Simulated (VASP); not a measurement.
# KBr (Immm) in VASP: settings compared, part 2 of 2

VASP 6.6.1.

## 3. Single point, r2SCAN (shear xy strain +5.8%)

The input, POSCAR:

```
KBr
1.0
    0.0965907487      3.3022478201      3.3022478201
    3.3022478201      0.0965907487      3.3022478201
    3.3988385688      3.3988385688      0.0000000000
K Br
1 1
Direct
    0.0000000000      0.0000000000      0.0000000000
    0.5000000000      0.5000000000      0.5000000000
```

The input, INCAR.step1:

```
PREC = Accurate
ENCUT = 520
ISMEAR = 0
SIGMA = 0.01
LREAL = F
LASPH = T
NELM = 60
NBANDS = 15
GGA = PE
ALGO = Normal
EDIFF = 1E-4
LWAVE = T
LCHARG = F
```

The input, INCAR.step2:

```
PREC = Accurate
ENCUT = 520
EDIFF = 1E-7
ISMEAR = 0
SIGMA = 0.01
LREAL = F
LASPH = T
NELM = 60
ALGO = Normal
ISIF = 2
LWAVE = F
LCHARG = T
METAGGA = R2SCAN
LMIXTAU = T
LELF = T
LVHAR = T
NBANDS = 15
ISTART = 1
```

The input, KPOINTS:

```
regular mesh
0
Gamma
  6 6 6
```

Potentials or basis: VASP PAW PBE potentials, release 64 (K_sv, Br).

On the command line:

```
$ cat potpaw_PBE.64/K_sv/POTCAR potpaw_PBE.64/Br/POTCAR > POTCAR
$ cp INCAR.step1 INCAR
$ mpirun -np 1 vasp_std > vasp.out
$ cp INCAR.step2 INCAR
$ mpirun -np 1 vasp_std > vasp.out
```

OUTCAR:

```text
PREC = Accurate
   ENCUT = 520
   EDIFF = 1E-7
   ISMEAR = 0
   LREAL = F
   LASPH = T
   NELM = 60
   ISIF = 2
   METAGGA = R2SCAN
   ISTART = 1

 ion  position               nearest neighbor table
   1  0.000  0.000  0.000-   2 3.30   2 3.30
   2  0.500  0.500  0.500-   1 3.30   1 3.30

  LATTYP: Found a body centered orthorhombic cell.
 ALAT       =     4.5334837067
 B/A-ratio  =     1.0602626835
 C/A-ratio  =     1.4568257145

  Lattice vectors:

 A1 = (   3.3022478201,   0.0965907487,  -3.3022478201)
 A2 = (  -3.3022478201,  -0.0965907487,  -3.3022478201)
 A3 = (   0.0965907487,   3.3022478201,   3.3022478201)

Analysis of symmetry for initial positions (statically):
=====================================================================
 Subroutine PRICEL returns:
 Original cell was already a primitive cell.

 Routine SETGRP: Setting up the symmetry group for a
 body centered orthorhombic supercell.

 Subroutine GETGRP returns: Found  8 space group operations
 (whereof  8 operations were pure point group operations)
 out of a pool of  8 trial point group operations.

The static configuration has the point symmetry D_2h.

Analysis of symmetry for dynamics (positions and initial velocities):
=====================================================================
 Subroutine PRICEL returns:
 Original cell was already a primitive cell.

 Routine SETGRP: Setting up the symmetry group for a
 body centered orthorhombic supercell.

 Subroutine GETGRP returns: Found  8 space group operations
 (whereof  8 operations were pure point group operations)
 out of a pool of  8 trial point group operations.

The dynamic configuration has the point symmetry D_2h.

 Subroutine INISYM returns: Found  8 space group operations
 (whereof  8 operations are pure point group operations),
 and found     1 'primitive' translations

----------------------------------------------------------------------------------------

                                     Primitive cell
[... 120 lines left out ...]
   LEPSILON=     F    determine dielectric tensor
   LRPA    =     F    only Hartree local field effects (RPA)
 non-spin polarized calculation
 Gauss-broadening in eV      SIGMA  =   0.01
  energy-cutoff  :      520.00
  volume of cell :       71.96
 maximum number of plane-waves:      1954
   NGX = 17   NGY = 17   NGZ = 17

 number of electron      16.0000002 magnetization

 Free energy of the ion-electron system (eV)
  ---------------------------------------------------
  ext. energy  EPLUGINS =         0.00000000
  ---------------------------------------------------
  free energy    TOTEN  =       -23.24456462 eV

  energy without entropy =      -23.24456462  energy(sigma->0) =      -23.24456462

 E-fermi :  -1.9969     XC(G=0):  -7.7444

 val. band max:       -2.0764824639   @ k =   0.0000   0.0000   0.0000
 cond. band min:       2.9165160110   @ k =   0.0000   0.0000   0.0000
 fundamental gap:      4.9929984749
 Fermi energy:        -1.9968709236

 k-point     1 :       0.0000    0.0000    0.0000
  band No.  band energies     occupation
      1     -31.0455      2.00000
      2     -14.8749      2.00000
      3     -13.7546      2.00000
      4     -13.7508      2.00000
      5     -13.7469      2.00000
      6      -2.2090      2.00000
      7      -2.1521      2.00000
      8      -2.0765      2.00000
      9       2.9165      0.00000
     10       5.8464      0.00000
     11       6.0926      0.00000
     12       6.3340      0.00000
     13       7.0665      0.00000
     14       7.0854      0.00000
[... 401 lines left out ...]
      2     -14.8583      2.00000
      3     -13.8070      2.00000
      4     -13.7796      2.00000
      5     -13.7053      2.00000
      6      -2.9691      2.00000
      7      -2.6276      2.00000
      8      -2.3486      2.00000
      9       4.6311      0.00000
     10       6.0225      0.00000
     11       7.5024      0.00000
     12       8.2739      0.00000
     13       8.4215      0.00000
     14       9.1146      0.00000
     15       9.5441      0.00000

 [... further k-points ...]

------------------------ aborting loop because EDIFF is reached ----------------------------------------

  FORCE on cell =-STRESS in cart. coord.  units (eV):
  Direction    XX          YY          ZZ          XY          YZ          ZX
  --------------------------------------------------------------------------------------
  -------------------------------------------------------------------------------------
  Total        0.0145510      0.0145510      0.0038747     -0.1399548      0.0000000      0.0000000
  in kB        0.3239786      0.3239786      0.0862706     -3.1160974      0.0000000      0.0000000
  external PRESSURE =       0.2447426 kB  Pullay stress =       0.0000000 kB

 VOLUME and BASIS-vectors are now :
 -----------------------------------------------------------------------------
  energy-cutoff  :      520.00
  volume of cell :       71.96
      direct lattice vectors                 reciprocal lattice vectors
     0.096590749  3.302247820  3.302247820    -0.155974263  0.155974263  0.151412016
     3.302247820  0.096590749  3.302247820     0.155974263 -0.155974263  0.151412016
     3.398838569  3.398838569  0.000000000     0.147109076  0.147109076 -0.151412016

 POSITION                                       TOTAL-FORCE (eV/Angst)
 -----------------------------------------------------------------------------------
      0.00000      0.00000      0.00000        -0.000000      0.000000     -0.000000
      3.39884      3.39884      3.30225         0.000000     -0.000000      0.000000
 -----------------------------------------------------------------------------------
    total drift:                                0.000000      0.000000      0.000000

  FREE ENERGIE OF THE ION-ELECTRON SYSTEM (eV)
  ---------------------------------------------------
  free  energy   TOTEN  =       -23.2445646210 eV

  energy  without entropy=      -23.2445646210  energy(sigma->0) =      -23.24456462
```

OUTCAR.step1:

```text
PREC = Accurate
   ENCUT = 520
   ISMEAR = 0
   LREAL = F
   LASPH = T
[... 654 lines left out ...]
 -----------------------------------------------------------------------------------
      0.00000      0.00000      0.00000         0.000000     -0.000000      0.000000
      3.39884      3.39884      3.30225        -0.000000      0.000000     -0.000000
 -----------------------------------------------------------------------------------
    total drift:                                0.000000      0.000000      0.000000

  FREE ENERGIE OF THE ION-ELECTRON SYSTEM (eV)
  ---------------------------------------------------
  free  energy   TOTEN  =        -6.2116529484 eV

  energy  without entropy=       -6.2116529484  energy(sigma->0) =       -6.21165295
```

OSZICAR.step1:

```text
N       E                     dE             d eps       ncg     rms          rms(c)
DAV:   1     0.983728902930E+02    0.98373E+02   -0.68526E+03  1380   0.933E+02
DAV:   2    -0.139115242344E+00   -0.98512E+02   -0.90915E+02  1767   0.228E+02
DAV:   3    -0.613909639687E+01   -0.60000E+01   -0.59691E+01  1948   0.497E+01
DAV:   4    -0.638399837127E+01   -0.24490E+00   -0.24485E+00  2018   0.857E+00
DAV:   5    -0.638578036260E+01   -0.17820E-02   -0.17820E-02  1969   0.824E-01    0.309E+00
DAV:   6    -0.621316429236E+01    0.17262E+00   -0.21779E-01  1737   0.224E+00    0.226E+00
DAV:   7    -0.620160561625E+01    0.11559E-01   -0.10768E-01  1884   0.176E+00    0.102E+00
DAV:   8    -0.621053722674E+01   -0.89316E-02   -0.12107E-02  1521   0.795E-01    0.113E-01
DAV:   9    -0.621135469850E+01   -0.81747E-03   -0.83516E-04  1898   0.178E-01    0.776E-02
DAV:  10    -0.621163610988E+01   -0.28141E-03   -0.28061E-04  1414   0.970E-02    0.114E-02
DAV:  11    -0.621165294837E+01   -0.16838E-04   -0.22001E-05  1376   0.295E-02
   1 F= -.62116529E+01 E0= -.62116529E+01  d E =-.103494E-12
```

Wall time 2.6 min (1 thread of Intel Xeon Platinum 8559C (Emerald Rapids), shared host); peak memory 0.24 GiB.

Results:

```yaml
Free_energy: -23.2446 eV
Pressure: 0.0 GPa
Band_gap_on_the_k_mesh: 4.99 eV
```

Stress tensor (GPa, compression positive):
```
 0.03 -0.31  0.00
-0.31  0.03  0.00
 0.00  0.00  0.01
```

Caveat: the cell differs from its parent crystal (shear xy strain +5.8%); the PAW data sets were made with another functional, which shifts forces and pressure a little.
